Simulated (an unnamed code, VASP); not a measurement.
## BaZrO3: VASP beside the unnamed code

```
Ba Zr O
1.0
    -2.97251    2.97251    4.20647
     2.97251   -2.97251    4.20647
     2.97251    2.97251   -4.20647
Ba Zr O
2 2 6
Direct
  0.75000 0.25000 0.50000
  0.25000 0.75000 0.50000
  0.00000 0.00000 0.00000
  0.50000 0.50000 0.00000
  0.75000 0.75000 0.00000
  0.25000 0.25000 0.00000
  0.24226 0.74226 0.98453
  0.75774 0.25774 0.01547
  0.74226 0.75774 0.50000
  0.25774 0.24226 0.50000
```

Alike in both runs: task single point; functional PBE; k mesh 6 × 6 × 6; occupations fermi-dirac, width 0.02 eV; no spin polarisation.

|  | VASP | unnamed code |
| --- | --- | --- |
| version | VASP 6.6.1 | unnamed code |
| potentials or method | VASP PAW PBE potentials, release 64 (Ba_sv, Zr_sv, O) | plane waves, PAW |
| plane-wave cutoff (eV) | 520 | 420 |
| valence electrons in the cell | 80 | 80 |

The unnamed code gave:

```
gap on the k mesh at the Fermi level (eV) : 3.23
pressure (GPa)                            : 2.4
rms of the force components (eV/Å)        : 0.005
```

Estimate VASP's values.

gap on the k mesh at the Fermi level (eV): 3.18; pressure (GPa): 3.4; rms of the force components (eV/Å): 0.001.

Atom by atom the forces differ by 0.004 eV/Å (rms over components).

Spin-orbit coupling is off throughout.

Cost of the runs:

|  | VASP | unnamed code |
| --- | --- | --- |
| wall time | not given | 18 s |
| run on | 1 core | 4 threads |
| processor | Intel Xeon Platinum 8488C (Sapphire Rapids) | Intel Xeon at 2.5 GHz (Skylake/Cascade Lake) |
| launch command | `mpirun -np 1 vasp_std > vasp.out` | `dft run input.yaml --threads 4 --pin off --max-ram 6451MiB --backend cpu --events-out ev --progress --plain --runs-dir out` |

Each run was timed once on a host shared with other jobs, which can slow it. A run may also have computed things that aren't shown. The unnamed code was a development build.
